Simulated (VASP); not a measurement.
# InAs (F-43m) in VASP: a series of runs

The runs below take InAs through elastic constants, vibrations by perturbation theory, with PBEsol, LDA, PBE.

Everything below comes from runs of VASP 6.6.1. Logs are shortened: lines on timing, memory, paths and dates and some standing lists are left out, and cuts for length are marked.

## 1. The cell of the first run

It takes space group F-43m (No. 216, cubic). The conventional cell has a = 6.036 Å, b = 6.036 Å, c = 6.036 Å, α = 90.00°, β = 90.00°, γ = 90.00°. Within 3.4 Å of In (site symmetry -43m) lie 4 As at 2.61 Å. Within 3.4 Å of As (site symmetry -43m) lie 4 In at 2.61 Å.

## 2. Elastic constants, PBEsol

Input file INCAR:

```
PREC = Accurate
ENCUT = 600
EDIFF = 1E-8
ISMEAR = -1
SIGMA = 0.05
LREAL = F
LASPH = T
NELM = 60
ALGO = Normal
ISIF = 3
LWAVE = F
LCHARG = F
GGA = PS
IBRION = 6
NFREE = 2
POTIM = 0.015
NSW = 1
```

Input file KPOINTS:

```
regular mesh
0
Gamma
  6 6 6
```

Input file POSCAR:

```
InAs
1.0
    0.0000000000      3.0180000000      3.0180000000
    3.0180000000      0.0000000000      3.0180000000
    3.0180000000      3.0180000000      0.0000000000
In As
1 1
Direct
    0.0000000000      0.0000000000      0.0000000000
    0.7500000000      0.7500000000      0.7500000000
```

Potentials or basis: VASP PAW PBE potentials, release 64 (In_d, As).

Launch:

```bash
$ cat potpaw_PBE.64/In_d/POTCAR potpaw_PBE.64/As/POTCAR > POTCAR
$ mpirun -np 1 vasp_std > vasp.out
```

OUTCAR:

```text
PREC = Accurate
   ENCUT = 600
   EDIFF = 1E-8
   ISMEAR = -1
   LREAL = F
   LASPH = T
   NELM = 60
   ISIF = 3
   GGA = PS
   IBRION = 6
   NFREE = 2
   POTIM = 0.015
   NSW = 1

 ion  position               nearest neighbor table
   1  0.000  0.000  0.000-   2 2.61   2 2.61   2 2.61   2 2.61
   2  0.750  0.750  0.750-   1 2.61   1 2.61   1 2.61   1 2.61

  LATTYP: Found a face centered cubic cell.
 ALAT       =     6.0360000000

  Lattice vectors:

 A1 = (   0.0000000000,   3.0180000000,   3.0180000000)
 A2 = (   3.0180000000,   0.0000000000,   3.0180000000)
 A3 = (   3.0180000000,   3.0180000000,   0.0000000000)

Analysis of symmetry for initial positions (statically):
=====================================================================
 Subroutine PRICEL returns:
 Original cell was already a primitive cell.

 Routine SETGRP: Setting up the symmetry group for a
 face centered cubic supercell.

 Subroutine GETGRP returns: Found 24 space group operations
 (whereof 24 operations were pure point group operations)
 out of a pool of 48 trial point group operations.

The static configuration has the point symmetry T_d .

Analysis of symmetry for dynamics (positions and initial velocities):
=====================================================================
 Subroutine PRICEL returns:
 Original cell was already a primitive cell.

 Routine SETGRP: Setting up the symmetry group for a
 face centered cubic supercell.

 Subroutine GETGRP returns: Found 24 space group operations
 (whereof 24 operations were pure point group operations)
 out of a pool of 48 trial point group operations.

The dynamic configuration has the point symmetry T_d .

 Subroutine INISYM returns: Found 24 space group operations
 (whereof 24 operations are pure point group operations),
 and found     1 'primitive' translations

----------------------------------------------------------------------------------------

                                     Primitive cell

  volume of cell :      54.9778

  direct lattice vectors                    reciprocal lattice vectors
     0.000000000  3.018000000  3.018000000    -0.165672631  0.165672631  0.165672631
     3.018000000  0.000000000  3.018000000     0.165672631 -0.165672631  0.165672631
     3.018000000  3.018000000  0.000000000     0.165672631  0.165672631 -0.165672631

  length of vectors
     4.268096531  4.268096531  4.268096531     0.286953414  0.286953414  0.286953414

  position of ions in fractional coordinates (direct lattice)
     0.000000000  0.000000000  0.000000000
     0.750000000  0.750000000  0.750000000

  ion indices of the primitive-cell ions
   primitive index   ion index
                 1           1
                 2           2

----------------------------------------------------------------------------------------

 KPOINTS: regular mesh

Automatic generation of k-mesh.
 Grid dimensions read from file:
 generate k-points for:    6    6    6

 Generating k-lattice:

  Cartesian coordinates                     Fractional coordinates (reciprocal lattice)
    -0.027612105  0.027612105  0.027612105     0.166666667  0.000000000  0.000000000
     0.027612105 -0.027612105  0.027612105     0.000000000  0.166666667  0.000000000
     0.027612105  0.027612105 -0.027612105     0.000000000  0.000000000  0.166666667

  Length of vectors
     0.047825569  0.047825569  0.047825569

[... 100 lines left out ...]
  -------------------------------------------------------------------------------------
  Total        0.5845531      0.5845531      0.5845531      0.0000000      0.0000000      0.0000000
  in kB       17.0351837     17.0351837     17.0351837      0.0000000      0.0000000      0.0000000
  external PRESSURE =      17.0351837 kB  Pullay stress =       0.0000000 kB
[... 89 lines left out ...]
  FREE ENERGIE OF THE ION-ELECTRON SYSTEM (eV)
  ---------------------------------------------------
  free  energy   TOTEN  =        -8.4517536370 eV

  energy  without entropy=       -8.4508726231  energy(sigma->0) =       -8.45131313

[... ionic steps 4 to 14 ...]

--------------------------------------- Ionic step       15  -------------------------------------------

 number of electron      18.0000001 magnetization

------------------------ aborting loop because EDIFF is reached ----------------------------------------
[... 67 lines left out ...]
--------------------------------------- Ionic step       17  -------------------------------------------

 number of electron      18.0000003 magnetization

 Free energy of the ion-electron system (eV)
  ---------------------------------------------------
  ext. energy  EPLUGINS =         0.00000000
  ---------------------------------------------------
  free energy    TOTEN  =        -8.46296034 eV

  energy without entropy =       -8.46205387  energy(sigma->0) =       -8.46250710

 E-fermi :   4.4740     XC(G=0):  -9.3050

 val. band max:        4.4651151613   @ k =   0.0000   0.0000   0.0000
 cond. band min:       5.3003479605   @ k =   0.5000   0.0000   0.0000
 fundamental gap:      0.8352327992
 Fermi energy:         4.4740065391

 k-point     1 :       0.0000    0.0000    0.0000
  band No.  band energies     occupation
      1      -9.9195      2.00000
      2      -9.9167      2.00000
      3      -9.9133      2.00000
      4      -9.7864      2.00000
      5      -9.7864      2.00000
      6      -7.4900      2.00000
      7       4.1781      1.99463
      8       4.4065      1.58834
      9       4.4367      1.35634
     10       4.4651      1.08868
     11       8.2674      0.00000
     12       8.2882      0.00000
     13       8.3107      0.00000
[... 354 lines left out ...]
  band No.  band energies     occupation
      1     -10.0566      2.00000
      2      -9.8775      2.00000
      3      -9.8668      2.00000
      4      -9.7915      2.00000
      5      -9.7756      2.00000
      6      -5.8723      2.00000
      7      -1.2157      2.00000
      8       2.1382      2.00000
      9       3.0240      2.00000
     10       6.6076      0.00000
     11       8.6251      0.00000
     12       9.9685      0.00000
     13      10.7918      0.00000

 [... further k-points ...]

------------------------ aborting loop because EDIFF is reached ----------------------------------------

  FORCE on cell =-STRESS in cart. coord.  units (eV):
  Direction    XX          YY          ZZ          XY          YZ          ZX
  --------------------------------------------------------------------------------------
  -------------------------------------------------------------------------------------
  Total        0.5846396      0.5867384      0.5867384      0.0000000     -0.1300381      0.0000000
  in kB       17.0377060     17.0988698     17.0988698      0.0000000     -3.7896011      0.0000000
  external PRESSURE =      17.0784819 kB  Pullay stress =       0.0000000 kB
[... 17 lines left out ...]
  FREE ENERGIE OF THE ION-ELECTRON SYSTEM (eV)
  ---------------------------------------------------
  free  energy   TOTEN  =        -8.4629603422 eV

  energy  without entropy=       -8.4620538651  energy(sigma->0) =       -8.46250710

 INTERNAL STRAIN TENSORS FROM STRAINED CELLS
 ============================================

 INTERNAL STRAIN TENSOR FOR ION    1 for displacements in x,y,z  (eV/Angst):
          X           Y           Z          XY          YZ          ZX
  --------------------------------------------------------------------------------
  x     0.00000    -0.00000    -0.00000     0.00000    -8.67935    -0.00000
  y    -0.00000     0.00000    -0.00000     0.00000     0.00000    -8.67977
  z    -0.00000    -0.00000     0.00000    -8.68007     0.00000     0.00000

 INTERNAL STRAIN TENSORS FROM DISPLACED ATOMS
 ============================================

 INTERNAL STRAIN TENSOR FOR ION    1 for displacements in x,y,z  (eV/Angst):
          X           Y           Z          XY          YZ          ZX
  --------------------------------------------------------------------------------
  x    -0.00000     0.00000     0.00000     0.00000    -8.67630     0.00000
  y     0.00000    -0.00000     0.00000     0.00000     0.00000    -8.67630
  z     0.00000     0.00000    -0.00000    -8.67630     0.00000     0.00000

 INTERNAL STRAIN TENSOR FOR ION    2 for displacements in x,y,z  (eV/Angst):
          X           Y           Z          XY          YZ          ZX
  --------------------------------------------------------------------------------
  x     0.00000     0.00000     0.00000     0.00000     8.66784     0.00000
  y     0.00000     0.00000     0.00000     0.00000     0.00000     8.66784
  z     0.00000     0.00000     0.00000     8.66784     0.00000     0.00000

 Eigenvectors and eigenvalues of the dynamical matrix
 ----------------------------------------------------

   1 f  =    6.402696 THz    40.229323 2PiTHz  213.570939 cm-1    26.479410 meV
             X         Y         Z           dx          dy          dz
      0.000000  0.000000  0.000000     0.000000   -0.628774    0.000000
      4.527000  4.527000  4.527000    -0.000000    0.777588    0.000000
[... 21 lines left out ...]
   6 f/i=    0.003238 THz     0.020345 2PiTHz    0.108008 cm-1     0.013391 meV
             X         Y         Z           dx          dy          dz
      0.000000  0.000000  0.000000     0.012263    0.007432    0.777456
      4.527000  4.527000  4.527000     0.009916    0.006009    0.628667

--------------------------------------------------------------------------------------------------------

 ELASTIC MODULI CONTR FROM IONIC RELAXATION (kBar)
 Direction    XX          YY          ZZ          XY          YZ          ZX
 --------------------------------------------------------------------------------
 XX          -0.0000     -0.0000     -0.0000     -0.0000     -0.0000     -0.0000
 YY          -0.0000     -0.0000     -0.0000     -0.0000     -0.0000     -0.0000
 ZZ          -0.0000     -0.0000     -0.0000     -0.0000     -0.0000     -0.0000
 XY          -0.0000     -0.0000     -0.0000   -288.1288     -0.0000     -0.0000
 YZ          -0.0000     -0.0000     -0.0000     -0.0000   -288.1288     -0.0000
 ZX          -0.0000     -0.0000     -0.0000     -0.0000     -0.0000   -288.1288
 --------------------------------------------------------------------------------

 TOTAL ELASTIC MODULI (kBar)
 Direction    XX          YY          ZZ          XY          YZ          ZX
 --------------------------------------------------------------------------------
 XX         832.9169    513.4739    513.4739     -0.0000     -0.0000     -0.0000
 YY         513.4739    832.9169    513.4739     -0.0000     -0.0000     -0.0000
 ZZ         513.4739    513.4739    832.9169     -0.0000     -0.0000     -0.0000
 XY          -0.0000     -0.0000     -0.0000    331.6726     -0.0000     -0.0000
 YZ          -0.0000     -0.0000     -0.0000     -0.0000    331.6726     -0.0000
 ZX          -0.0000     -0.0000     -0.0000     -0.0000     -0.0000    331.6726
 --------------------------------------------------------------------------------
```

Run time: 6.7 min. Hardware: 1 thread of Intel Xeon 6975P-C (Granite Rapids), shared host; peak memory 0.27 GiB.

Results:

```yaml
Elastic_constants_C11_C12_C44: 85, 53, 33 GPa
Voigt_bulk_modulus: 64 GPa
Highest_phonon_frequency_at_Γ_LO-TO_splitting_left_out: 214 cm⁻¹
```

Phonon frequencies in cm⁻¹ (negative: imaginary):
| q point | frequencies |
| --- | --- |
| (0.000, 0.000, 0.000) | 0 0 0 214 214 214 |

Elastic tensor in Voigt notation (GPa, in the Cartesian axes of the cell as first typed):
```
85 53 53  0  0  0
53 85 53  0  0  0
53 53 85  0  0  0
 0  0  0 33  0  0
 0  0  0  0 33  0
 0  0  0  0  0 33
```

Clamped-ion elastic tensor (GPa):
```
85 53 53  0  0  0
53 85 53  0  0  0
53 53 85  0  0  0
 0  0  0 62  0  0
 0  0  0  0 62  0
 0  0  0  0  0 62
```

Note on the elastic constants: the cell is under a pressure of 1.7 GPa, the mean of the first three numbers on the first "in kB" line of OUTCAR. With IBRION = 6, VASP's tables follow a convention in which the nine constants of the upper-left block (C11, C12, …, C33) lack the cell's pressure, while stability, moduli and sound speeds follow from the slopes of stress against strain, which include it. So 1.7 GPa was added to those nine, and the others, such as C44, are unchanged. That makes C11 85 GPa in place of 83, and the Voigt bulk modulus 64 GPa in place of 62. The table in the OUTCAR excerpt is as VASP printed it.

Caveat: the cell is under stress, which shifts elastic constants; the PAW data sets were made with another functional, which shifts forces and pressure a little; spin-orbit coupling is left out, which moves the levels of the heavy elements.

## 3. Elastic constants, LDA

Input file INCAR:

```
  PREC = Accurate
  ENCUT = 600
  EDIFF = 1E-8
  ISMEAR = -1
  SIGMA = 0.05
  LREAL = False
  LASPH = True
  NELM = 60
  ALGO = Normal
  ISIF = 3
  LWAVE = False
  LCHARG = True
  IBRION = 6
  NFREE = 2
  POTIM = 0.015
  NSW = 1
```

Input file KPOINTS:

```
regular mesh
0
Gamma
  7 7 7
```

POSCAR is that of step 2.

Potentials or basis: VASP PAW LDA potentials, release 64 (In_d, As).

Launch:

```bash
$ cat potpaw_LDA.64/In_d/POTCAR potpaw_LDA.64/As/POTCAR > POTCAR
$ mpirun -np 1 vasp_std > vasp.out
```

Wall time 5.2 min (1 thread of Intel Xeon 6975P-C (Granite Rapids), shared host); peak memory 0.29 GiB.

It converged, with:

```
Elastic constants C11, C12, C44                         : 84, 48, 36 GPa
Voigt bulk modulus                                      : 60 GPa
Highest phonon frequency at Γ, LO-TO splitting left out : 212 cm⁻¹
```

Phonon frequencies in cm⁻¹ (negative: imaginary):
```
              q point        frequencies
(0.000, 0.000, 0.000)  0 0 0 212 212 212
```

Elastic tensor in Voigt notation (GPa, in the Cartesian axes of the cell as first typed):
```
84 48 48  0  0  0
48 84 48  0  0  0
48 48 84  0  0  0
 0  0  0 36  0  0
 0  0  0  0 36  0
 0  0  0  0  0 36
```

Clamped-ion elastic tensor (GPa):
```
84 48 48  0  0  0
48 84 48  0  0  0
48 48 84  0  0  0
 0  0  0 61  0  0
 0  0  0  0 61  0
 0  0  0  0  0 61
```

Caveat: spin-orbit coupling is left out, which moves the levels of the heavy elements.

## 4. Vibrations by perturbation theory, PBE

Input file INCAR:

```
  PREC = Accurate
  ENCUT = 520
  EDIFF = 1E-8
  ISMEAR = -1
  SIGMA = 0.05
  LREAL = False
  LASPH = True
  NELM = 80
  ALGO = Normal
  ISIF = 2
  LWAVE = False
  LCHARG = False
  GGA = PE
  IBRION = 8
  NSW = 1
```

Input file KPOINTS:

```
Automatic mesh
0
Gamma
  8 8 8
```

POSCAR is that of step 3.

Potentials or basis: VASP PAW PBE potentials, release 64 (In_d, As).

Launch:

```bash
$ cat potpaw_PBE.64/In_d/POTCAR potpaw_PBE.64/As/POTCAR > POTCAR
$ mpirun -np 1 vasp_std > vasp.out
```

OUTCAR:

```text
PREC = Accurate
   ENCUT = 520
   EDIFF = 1E-8
   ISMEAR = -1
   LREAL = False
   LASPH = True
   NELM = 80
   ISIF = 2
   GGA = PE
   IBRION = 8
   NSW = 1

 ion  position               nearest neighbor table
   1  0.000  0.000  0.000-   2 2.61   2 2.61   2 2.61   2 2.61
   2  0.750  0.750  0.750-   1 2.61   1 2.61   1 2.61   1 2.61

  LATTYP: Found a face centered cubic cell.
 ALAT       =     6.0360000000

  Lattice vectors:

 A1 = (   0.0000000000,   3.0180000000,   3.0180000000)
 A2 = (   3.0180000000,   0.0000000000,   3.0180000000)
 A3 = (   3.0180000000,   3.0180000000,   0.0000000000)

Analysis of symmetry for initial positions (statically):
=====================================================================
 Subroutine PRICEL returns:
 Original cell was already a primitive cell.

 Routine SETGRP: Setting up the symmetry group for a
 face centered cubic supercell.

 Subroutine GETGRP returns: Found 24 space group operations
 (whereof 24 operations were pure point group operations)
[... 608 lines left out ...]

 INTERNAL STRAIN TENSOR  FOR ION    2  DIRECTION 1   (eV/Angst):
 -----------------------------------------------------------------------------
    -0.00903  0.00000  0.00000
     0.00000  0.00600  8.98285
     0.00000  8.98285  0.00600

 INTERNAL STRAIN TENSOR FOR ION    2 for displacements in x,y,z  (eV/Angst):
          X           Y           Z          XY          YZ          ZX
  --------------------------------------------------------------------------------
  x     0.00000    -0.00000     0.00000     0.00000     8.98285     0.00000
  y    -0.00000     0.00000     0.00000     0.00000     0.00000     8.98285
  z     0.00000     0.00000     0.00000     8.98285     0.00000     0.00000

 SECOND DERIVATIVES (NOT SYMMETRIZED)
 ------------------------------------
               1X          1Y          1Z          2X          2Y          2Z
  1X    -7.946880    0.000000    0.000000    7.946880    0.000000    0.000000
  1Y     0.000000   -7.946880    0.000000    0.000000    7.946880    0.000000
  1Z     0.000000    0.000000   -7.946880    0.000000    0.000000    7.946880
  2X     7.979378    0.000000    0.000000   -7.979378    0.000000    0.000000
  2Y     0.000000    7.979378    0.000000    0.000000   -7.979378    0.000000
  2Z     0.000000    0.000000    7.979378    0.000000    0.000000   -7.979378

 Eigenvectors and eigenvalues of the dynamical matrix
 ----------------------------------------------------

   1 f  =    6.553213 THz    41.175050 2PiTHz  218.591645 cm-1    27.101898 meV
             X         Y         Z           dx          dy          dz
      0.000000  0.000000  0.000000    -0.624653   -0.057463    0.019880
      4.527000  4.527000  4.527000     0.774870    0.071281   -0.024661
[... 21 lines left out ...]
   6 f/i=    0.006534 THz     0.041052 2PiTHz    0.217940 cm-1     0.027021 meV
             X         Y         Z           dx          dy          dz
      0.000000  0.000000  0.000000    -0.328796    0.703772   -0.052065
      4.527000  4.527000  4.527000    -0.265055    0.567338   -0.041971

--------------------------------------------------------------------------------------------------------

 ELASTIC MODULI CONTR FROM IONIC RELAXATION (kBar)
 Direction    XX          YY          ZZ          XY          YZ          ZX
 --------------------------------------------------------------------------------
 XX          -0.0000      0.0000     -0.0000     -0.0000     -0.0000      0.0000
 YY           0.0000     -0.0000      0.0000      0.0000      0.0000     -0.0000
 ZZ          -0.0000      0.0000     -0.0000     -0.0000     -0.0000     -0.0000
 XY          -0.0000      0.0000     -0.0000   -291.6338     -0.0000     -0.0000
 YZ          -0.0000      0.0000     -0.0000     -0.0000   -291.6338     -0.0000
 ZX           0.0000     -0.0000     -0.0000     -0.0000     -0.0000   -291.6338
 --------------------------------------------------------------------------------
```

OSZICAR:

```text
N       E                     dE             d eps       ncg     rms          rms(c)
DAV:   1     0.115664652025E+03    0.11566E+03   -0.85568E+03   754   0.152E+03
DAV:   2     0.882984102546E+00   -0.11478E+03   -0.11097E+03   759   0.325E+02
DAV:   3    -0.771068493434E+01   -0.85937E+01   -0.85356E+01   999   0.938E+01
[... 51 lines left out ...]
RMM:   7    -0.454826318569E-01    0.25645E-05    0.80201E-08  4701   0.330E-03    0.906E-04
RMM:   8    -0.454841769276E-01   -0.15451E-05   -0.29442E-07  4230   0.144E-03    0.355E-04
RMM:   9    -0.454846049089E-01   -0.42798E-06    0.37087E-07  4798   0.487E-04    0.137E-04
RMM:  10    -0.454846234696E-01   -0.18561E-07    0.17380E-08  4725   0.187E-04    0.266E-05
RMM:  11    -0.454846949961E-01   -0.71527E-07   -0.29412E-08  4992   0.658E-05    0.166E-05
RMM:  12    -0.454847025965E-01   -0.76004E-08    0.18745E-10  4793   0.247E-05    0.488E-06
 Linear response finished
```

stdout:

```text
POSCAR found type information on POSCAR InAs
 POSCAR found :  2 types and       2 ions
 scaLAPACK will be used
 LDA part: xc-table for (Slater+PW92), standard interpolation
 POSCAR, INCAR and KPOINTS ok, starting setup
 FFT: planning ... GRIDC
 FFT: planning ... GRID_SOFT
 FFT: planning ... GRID
 WAVECAR not read
 entering main loop
 Linear response reoptimize wavefunctions to high precision
 Linear response DOF=           2
 Linear response progress:
 first order change of Fermi-energy  -0.61623E-04
 force on displaced ion       1 direction 1 :  -7.947  -0.000  -0.000
 Linear response progress:
 first order change of Fermi-energy   0.42566E-03
 force on displaced ion       2 direction 1 :  -7.979  -0.000  -0.000
 Linear response finished
```

Wall time 1.8 min (1 thread of Intel Xeon 6975P-C (Granite Rapids), shared host); peak memory 0.33 GiB.

What came out:

| Quantity | Value |
| --- | --- |
| Highest phonon frequency at Γ, LO-TO splitting left out | 219 cm⁻¹ |

Phonon frequencies in cm⁻¹ (negative: imaginary):
| q point | frequencies |
| --- | --- |
| (0.000, 0.000, 0.000) | 0 0 0 219 219 219 |

Caveat: the cell wasn't relaxed at this level first, which shifts response properties; spin-orbit coupling is left out, which moves the levels of the heavy elements.

[end of part 1 of 2]
